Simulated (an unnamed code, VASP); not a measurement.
**One calculation of Au, two programs**

```xyz
2
Lattice="2.9718 0.0713 -0.0004 -1.4262 2.4676 0.0001 0.0007 0.0000 4.8509" Properties=species:S:1:pos:R:3 pbc="T T T"
Au    0.0128    1.6529    3.6381
Au    1.5335    0.8860    1.2125
```

Change from the starting cell: all atoms moved at random, sigma 0.02 Å a component, cell strained at random, sigma 0.03; relaxed back.

Alike in both runs: functional PBE; k mesh 12 × 12 × 8; occupations gaussian, width 0.15 eV; no spin polarisation.

The unnamed code relaxed the structure, and its values are those at the end. VASP's run is a single point on that final structure, the one shown.

|  | VASP | unnamed code |
| --- | --- | --- |
| version | VASP 6.6.1 | unnamed code |
| potentials or method | VASP PAW PBE potentials, release 64 (Au) | scalar-relativistic, plane waves, PAW |
| plane-wave cutoff (eV) | 520 | 420 |
| valence electrons in the cell | 22 | 38 |

```csv
,VASP,unnamed code,unnamed code less VASP
gap on the k mesh at the Fermi level (eV),none,none,-
pressure (GPa),-0.2,0.0,+0.17
```

A gap of «none» marks a metal or a gap that the smearing closes. With one functional, cell and mesh, what is left measures potentials, basis and numerics. VASP's potentials hold 22 valence electrons a cell and the unnamed code's 38, so a difference there can come from the potentials and not from the codes.

Spin-orbit coupling is off throughout.

Run times:

- unnamed code: 298 s of wall time on 1 thread of an Arm Neoverse V1, started by `dft run input.yaml --threads 1 --pin off --max-ram 2560MiB --backend cpu --events-out ev --progress --plain --runs-dir out`.

Each run was timed once on a shared host, so it is rough. The unnamed code's time covers its whole relaxation, of 13 steps. The unnamed code was a development build.
